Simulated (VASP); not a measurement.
# WS2 (Tungstenite) (P6_3/mmc) in VASP: notebook

Aim: see how the results for WS2 (Tungstenite) move with the level of theory and the settings. Levels: LDA, RPBE. Tasks: relaxation of cell and atoms.

Everything below comes from runs of VASP 6.6.1. Logs are shortened: lines on timing, memory, paths and dates and some standing lists are left out, and cuts for length are marked.

## 1. The cell of the first run

It takes space group P6_3/mmc (No. 194, hexagonal). The conventional cell has a = 3.180 Å, b = 3.180 Å, c = 12.500 Å, α = 90.00°, β = 90.00°, γ = 120.00°. Within 3.2 Å of W (site symmetry -6m2) lie 6 S at 2.41 Å and 6 W at 3.18 Å. S (site symmetry 3m) has 3 W at 2.41 Å and 7 S at 3.12 to 3.18 Å within 3.2 Å.

## 2. Relaxation of cell and atoms, LDA

File INCAR:

```
SYSTEM = WS2
PREC = Accurate
ENCUT = 600
EDIFF = 1E-6
ISMEAR = 1
SIGMA = 0.1
LREAL = .False.
LASPH = .True.
NELM = 60
ALGO = Normal
ISIF = 3
LWAVE = .False.
LCHARG = .False.
GGA = CA
IBRION = 2
NSW = 60
EDIFFG = -0.01
```

File KPOINTS:

```
regular mesh
0
Gamma
  9 9 2
  0 0 0
```

File POSCAR:

```
WS2
1.0
    3.1800000000      0.0000000000      0.0000000000
   -1.5900000000      2.7539607800      0.0000000000
    0.0000000000      0.0000000000     12.5000000000
W S
2 4
Direct
    0.3333333333      0.6666666667      0.2500000000
    0.6666666667      0.3333333333      0.7500000000
    0.3333333333      0.6666666667      0.6250000000
    0.6666666667      0.3333333333      0.1250000000
    0.3333333333      0.6666666667      0.8750000000
    0.6666666667      0.3333333333      0.3750000000
```

Potentials or basis: VASP PAW LDA potentials, release 64 (W_sv, S).

Command:

```bash
$ cat potpaw_LDA.64/W_sv/POTCAR potpaw_LDA.64/S/POTCAR > POTCAR
$ mpirun -np 1 vasp_std > vasp.out
```

OUTCAR:

```text
SYSTEM = WS2
   PREC = Accurate
   ENCUT = 600
   EDIFF = 1E-6
   ISMEAR = 1
   LREAL = .False.
   LASPH = .True.
   NELM = 60
   ISIF = 3
   GGA = CA
   IBRION = 2
   NSW = 60
   EDIFFG = -0.01

 ion  position               nearest neighbor table
   1  0.333  0.667  0.250-   4 2.41   6 2.41   4 2.41   6 2.41   4 2.41   6 2.41
   2  0.667  0.333  0.750-   3 2.41   5 2.41   3 2.41   5 2.41   3 2.41   5 2.41
   3  0.333  0.667  0.625-   2 2.41   2 2.41   2 2.41
   4  0.667  0.333  0.125-   1 2.41   1 2.41   1 2.41
   5  0.333  0.667  0.875-   2 2.41   2 2.41   2 2.41
   6  0.667  0.333  0.375-   1 2.41   1 2.41   1 2.41

  LATTYP: Found a hexagonal cell.
 ALAT       =     3.1800000000
 C/A-ratio  =     3.9308176101

  Lattice vectors:

 A1 = (   3.1800000000,   0.0000000000,   0.0000000000)
 A2 = (  -1.5900000000,   2.7539607800,   0.0000000000)
 A3 = (   0.0000000000,   0.0000000000,  12.5000000000)

Analysis of symmetry for initial positions (statically):
=====================================================================
 Subroutine PRICEL returns:
 Original cell was already a primitive cell.

 Routine SETGRP: Setting up the symmetry group for a
 hexagonal supercell.

 Subroutine GETGRP returns: Found 24 space group operations
 (whereof 12 operations were pure point group operations)
 out of a pool of 24 trial point group operations.

The static configuration has the point symmetry D_3d.
 The point group associated with its full space group is D_6h.

Analysis of symmetry for dynamics (positions and initial velocities):
=====================================================================
 Subroutine PRICEL returns:
 Original cell was already a primitive cell.

 Routine SETGRP: Setting up the symmetry group for a
 hexagonal supercell.

 Subroutine GETGRP returns: Found 24 space group operations
 (whereof 12 operations were pure point group operations)
 out of a pool of 24 trial point group operations.

The dynamic configuration has the point symmetry D_3d.
 The point group associated with its full space group is D_6h.

 Subroutine INISYM returns: Found 24 space group operations
 (whereof 12 operations are pure point group operations),
 and found     1 'primitive' translations

[... 101 lines left out ...]
   EDIFF  = 0.1E-05   stopping-criterion for ELM
   LREAL  =      F    real-space projection
   EDIFFG = -.1E-01   stopping-criterion for IOM
   NSW    =     60    number of steps for IOM
   IBRION =      2    ionic relax: 0-MD 1-quasi-New 2-CG
   NFREE  =      1    steps in history (QN), initial steepest desc. (CG)
   ISIF   =      3    stress and relaxation
   ISYM   =      2    0-nonsym 1-usesym 2-fastsym
   POTIM  = 0.5000    time-step for ionic-motion
   TEBEG  =    0.0;   TEEND  =   0.0 temperature during run
   PSTRESS=    0.0 pullay stress
   NELECT =      52.0000    total number of electrons
   NUPDOWN=      -1.0000    fix difference up-down
   EMIN   =  10.00;   EMAX   =-10.00  energy-range for DOS
   EFERMI =   0.00;   METHOD = LEGACY
   ISMEAR =     1;   SIGMA  =   0.10  broadening in eV -4-tet -1-fermi 0-gaus
   EFERMI_NEDOS =   21; number of points for ismear=-14 and -15
   IALGO  =     38    algorithm
   IMIX   =      4    mixing-type and parameters
     AMIX     =   0.40;   BMIX     =  1.00
     AMIX_MAG =   1.60;   BMIX_MAG =  1.00
  volume/ion in A,a.u.               =      18.24       123.12
  Fermi-wavevector in a.u.,A,eV,Ry     =   1.277353  2.413847 22.199689  1.631631
  Thomas-Fermi vector in A             =   2.409958
   LORBIT       =      0    0 simple, 1 ext, 2 COOP (PROOUT), +10 PAW based schemes
   GGA     = CA    functional components
   LHFCALC =     F    Hartree Fock is set to
   AEXX    =    0.0000 exact exchange contribution
   IVDW    =     0    specifies the selected vdW correction
   LEPSILON=     F    determine dielectric tensor
   LRPA    =     F    only Hartree local field effects (RPA)
 conjugate gradient relaxation of ions
 non-spin polarized calculation
 Methfessel and Paxton  Order N= 1 SIGMA  =   0.10
  energy-cutoff  :      600.00
  volume of cell :      109.47
 maximum number of plane-waves:      3680
 NGX is ok and might be reduce to    28
   NGX = 13   NGY = 13   NGZ = 49

--------------------------------------- Ionic step        1  -------------------------------------------

 number of electron      51.9999998 magnetization

 Free energy of the ion-electron system (eV)
  ---------------------------------------------------
  ext. energy  EPLUGINS =         0.00000000
  ---------------------------------------------------
  free energy    TOTEN  =       -52.45288023 eV

  energy without entropy =      -52.45291602  energy(sigma->0) =      -52.45289216

------------------------ aborting loop because EDIFF is reached ----------------------------------------

  FORCE on cell =-STRESS in cart. coord.  units (eV):
  Direction    XX          YY          ZZ          XY          YZ          ZX
  --------------------------------------------------------------------------------------
  -------------------------------------------------------------------------------------
  Total       -4.0082466     -4.0082466     -2.7136196      0.0000000      0.0000000      0.0000000
  in kB      -58.6637916    -58.6637914    -39.7159233      0.0000000      0.0000000      0.0000000
  external PRESSURE =     -52.3478354 kB  Pullay stress =       0.0000000 kB
[... 101 lines left out ...]
  FREE ENERGIE OF THE ION-ELECTRON SYSTEM (eV)
  ---------------------------------------------------
  free  energy   TOTEN  =       -52.5096934387 eV

  energy  without entropy=      -52.5097292285  energy(sigma->0) =      -52.50970537

[... ionic steps 4 to 14 ...]

--------------------------------------- Ionic step       15  -------------------------------------------

 number of electron      52.0000001 magnetization

------------------------ aborting loop because EDIFF is reached ----------------------------------------
[... 75 lines left out ...]
--------------------------------------- Ionic step       17  -------------------------------------------

 number of electron      52.0000001 magnetization

 Free energy of the ion-electron system (eV)
  ---------------------------------------------------
  ext. energy  EPLUGINS =         0.00000000
  ---------------------------------------------------
  free energy    TOTEN  =       -52.52834118 eV

  energy without entropy =      -52.52837697  energy(sigma->0) =      -52.52835311

 E-fermi :   7.8389     XC(G=0): -11.4130

 val. band max:        7.7547408392   @ k =   0.0000   0.0000   0.0000
 cond. band min:       8.7186907745   @ k =   0.2222   0.1111   0.0000
 fundamental gap:      0.9639499352
 Fermi energy:         7.8389290260

 k-point     1 :       0.0000    0.0000    0.0000
  band No.  band energies     occupation
      1     -66.4021      2.00000
      2     -66.4021      2.00000
      3     -30.9608      2.00000
      4     -30.9607      2.00000
      5     -30.7433      2.00000
      6     -30.7433      2.00000
[... 838 lines left out ...]
  FREE ENERGIE OF THE ION-ELECTRON SYSTEM (eV)
  ---------------------------------------------------
  free  energy   TOTEN  =       -52.5283411803 eV

  energy  without entropy=      -52.5283769701  energy(sigma->0) =      -52.52835311

 reached required accuracy - stopping structural energy minimisation
```

It took 8.9 min on 1 thread of Intel Xeon 6975P-C (Granite Rapids), shared host; peak memory 0.29 GiB.

What came out:

```
Free energy                            : -52.5283 eV
Relaxed volume                         : 17.19 Å³/atom
Relaxed cell                           : a = 3.130 Å, b = 3.130 Å, c = 12.158 Å, α = 90.00°, β = 90.00°, γ = 120.00°
Space group after relaxing (to 0.05 Å) : P6_3/mmc (No. 194)
Energy gained by relaxing              : 12.6 meV/atom
Ionic steps                            : 17
Pressure after relaxing                : 0.0 GPa
Band gap on the k mesh                 : 0.96 eV, indirect (least direct gap 1.88 eV)
```

The path:
| step | energy change (eV) | largest force (eV/Å) | pressure (GPa) | volume (Å³) |
| --- | --- | --- | --- | --- |
| 1 | 0.0000 | 0.3126 | -5.23 | 109.47 |
| 2 | 0.1994 | 1.6082 | 12.79 | 100.29 |
| 3 | -0.0568 | 0.2465 | -0.20 | 106.42 |
| 4 | -0.0568 | 0.2581 | -0.10 | 106.36 |
| 5 | -0.0666 | 0.0305 | -0.11 | 105.62 |
| 6 | -0.0667 | 0.0557 | -0.09 | 105.70 |
| 7 | -0.0678 | 0.0508 | -0.12 | 105.54 |
| 8 | -0.0707 | 0.0363 | -0.17 | 105.04 |
| 9 | -0.0746 | 0.0081 | -0.20 | 104.03 |
| 10 | -0.0716 | 0.0497 | -0.14 | 102.02 |
| 11 | -0.0753 | 0.0027 | -0.17 | 103.48 |
| 12 | -0.0754 | 0.0033 | -0.17 | 103.29 |
| 13 | -0.0723 | 0.1019 | 1.32 | 102.23 |
| 14 | -0.0754 | 0.0114 | 0.02 | 103.15 |
| 15 | -0.0754 | 0.0115 | 0.03 | 103.14 |
| 16 | -0.0752 | 0.0486 | -0.13 | 103.10 |
| 17 | -0.0755 | 0.0014 | 0.01 | 103.13 |

Final structure:
```
W S
1.0
     3.12970    0.00000    0.00000
    -1.56485    2.71040    0.00000
     0.00000    0.00000   12.15804
W S
2 4
Direct
  0.33333 0.66667 0.25000
  0.66667 0.33333 0.75000
  0.33333 0.66667 0.62142
  0.66667 0.33333 0.12142
  0.33333 0.66667 0.87858
  0.66667 0.33333 0.37858
```

Levels at points of the mesh, in eV from the valence-band top:
| k point | band 22 | band 23 | band 24 | band 25 | band 26 | band 27 | band 28 | band 29 | band 30 | band 31 |
| --- | --- | --- | --- | --- | --- | --- | --- | --- | --- | --- |
| (0.00, 0.00, 0.00) | -2.24 | -2.24 | -1.44 | -1.39 | 0.00 | 2.31 | 2.31 | 2.32 | 2.32 | 2.38 |
| (0.00, 0.00, 0.50) | -2.27 | -2.27 | -2.27 | -0.33 | -0.33 | 2.30 | 2.30 | 2.30 | 2.30 | 2.51 |

Caveat: spin-orbit coupling is left out, which moves the levels of the heavy elements.

## 3. Relaxation of cell and atoms, RPBE

File INCAR:

```
SYSTEM = WS2
ALGO = Normal
EDIFF = 1E-6
EDIFFG = -0.01
ENCUT = 600
GGA = RP
IBRION = 2
ISIF = 3
ISMEAR = 1
LASPH = .TRUE.
LCHARG = .FALSE.
LREAL = .FALSE.
LWAVE = .FALSE.
NELM = 60
NSW = 60
PREC = Accurate
SIGMA = 0.1
```

File KPOINTS:

```
k-points
0
G
  9 9 2
  0 0 0
```

POSCAR is that of step 2.

Potentials or basis: VASP PAW PBE potentials, release 64 (W_sv, S).

Command:

```bash
$ cat potpaw_PBE.64/W_sv/POTCAR potpaw_PBE.64/S/POTCAR > POTCAR
$ mpirun -np 1 vasp_std > vasp.out
```

Wall time 24 min (1 thread of Intel Xeon 6975P-C (Granite Rapids), shared host); peak memory 0.33 GiB.

It converged, with:

* Free energy: -45.0018 eV
* Relaxed volume: 23.64 Å³/atom
* Relaxed cell: a = 3.210 Å, b = 3.210 Å, c = 15.894 Å, α = 90.00°, β = 90.00°, γ = 120.00°
* Space group after relaxing (to 0.05 Å): P6_3/mmc (No. 194)
* Energy gained by relaxing: 43.5 meV/atom
* Ionic steps: 41
* Pressure after relaxing: 0.0 GPa
* Largest force after relaxing: 0.005 eV/Å
* Band gap on the k mesh: 1.62 eV, indirect (least direct gap 1.74 eV)

Forces on the atoms (eV/Å):
```
W    0.000  0.000  0.000
W    0.000  0.000  0.000
S    0.000  0.000 -0.005
S    0.000  0.000 -0.005
S    0.000  0.000  0.005
S    0.000  0.000  0.005
```

The path:
```
step  energy change (eV)  largest force (eV/Å)  pressure (GPa)  volume (Å³)
   1              0.0000                0.2014            4.89       109.47
   3             -0.0478                0.3833            0.14       112.56
   5             -0.1114                0.0443           -0.28       117.26
   7             -0.1157                0.1432           -0.19       119.21
   9             -0.1547                0.0633           -0.49       121.30
  11             -0.2415                0.1655           -0.88       130.50
  13             -0.2504                0.1237            1.21       132.44
  15             -0.2543                0.0036            0.28       133.09
  17             -0.2559                0.0333           -0.24       134.71
  19             -0.2567                0.0516           -0.21       135.01
  21             -0.2573                0.0872           -0.19       135.62
  23             -0.2580                0.0134            0.26       135.67
  25             -0.2591                0.0283            0.10       136.87
  27             -0.2594                0.0172           -0.18       137.34
  29             -0.2597                0.0143           -0.02       137.28
  31             -0.2597                0.0214            0.11       137.32
  33             -0.2599                0.0178            0.06       137.44
  35             -0.2606                0.0142            0.13       138.70
  37             -0.2608                0.0047            0.22       140.49
  39             -0.2612                0.0292           -0.05       141.64
  41             -0.2613                0.0052            0.04       141.81
```

Final structure:
```xyz
6
Lattice="3.2098 0.0000 0.0000 -1.6049 2.7797 0.0000 0.0000 0.0000 15.8943" Properties=species:S:1:pos:R:3 pbc="T T T"
W     0.0000    1.8532    3.9736
W     1.6049    0.9266   11.9207
S     0.0000    1.8532   10.3489
S     1.6049    0.9266    2.4018
S     0.0000    1.8532   13.4925
S     1.6049    0.9266    5.5454
```

Levels at points of the mesh, in eV from the valence-band top:
```csv
k point,band 23,band 24,band 25,band 26,band 27,band 28,band 29,band 30
"(0.00, 0.00, 0.00)",-1.77,-1.77,-0.24,0.00,2.68,2.68,2.68,2.68
"(0.00, 0.00, 0.50)",-1.77,-1.77,-0.11,-0.11,2.68,2.68,2.68,2.68
```

Caveat: the volume moved by over 15 % at a fixed basis, so the end points are rough; the PAW data sets were made with another functional, which shifts forces and pressure a little; spin-orbit coupling is left out, which moves the levels of the heavy elements; this functional lacks dispersion, which binds the layers, so the pressure and a relaxed spacing across them are unreliable; the volume moved by +30 % from the deposited cell, more than functionals usually miss. RPBE and its kin give volumes clearly too large for solids.
